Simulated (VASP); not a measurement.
TiOF, 6 atoms in the cell. It takes space group Pmmn (No. 59, orthorhombic). The conventional cell has a = 3.055 Å, b = 4.035 Å, c = 6.506 Å, α = 90.00°, β = 90.00°, γ = 90.00°. Within 2.7 Å of Ti (site symmetry mm2) lie 2 F at 2.01 Å and 4 O at 2.02 to 2.07 Å. Within 2.9 Å of O (site symmetry mm2) lie 4 Ti at 2.02 to 2.07 Å and 5 F at 2.70 to 2.88 Å and 4 O at 2.86 Å. F (site symmetry mm2) has 2 Ti at 2.01 Å and 5 O at 2.70 to 2.88 Å within 2.9 Å. 

| Quantity | Value |
| --- | --- |
| Program | VASP 6.6.1 |
| Task | single point |
| Functional | PBEsol |
| Potentials or basis | VASP PAW PBE potentials, release 64 (Ti_sv, O, F) |
| Cutoff | 520 eV |
| k mesh | 8 × 6 × 4 |
| Occupations | methfessel-paxton, width 0.3 eV |
| Spin | no spin polarisation |
| Dipole correction | no |
| Further INCAR settings | ALGO = Normal; EDIFF = 1e-06; NBANDS = 34 |

Potentials or basis: VASP PAW PBE potentials, release 64 (Ti_sv, O, F).

Command:

```bash
$ cat potpaw_PBE.64/Ti_sv/POTCAR potpaw_PBE.64/O/POTCAR potpaw_PBE.64/F/POTCAR > POTCAR
$ mpirun -np 1 vasp_std > vasp.out
```

Hardware: 1 thread of Intel Xeon 8481C (shared host).

How long does it take, and how much memory?

It took 2.4 min on 1 thread of Intel Xeon 8481C, on a shared host, peak memory 0.27 GiB. Counts: scf iterations 16, k points 60.
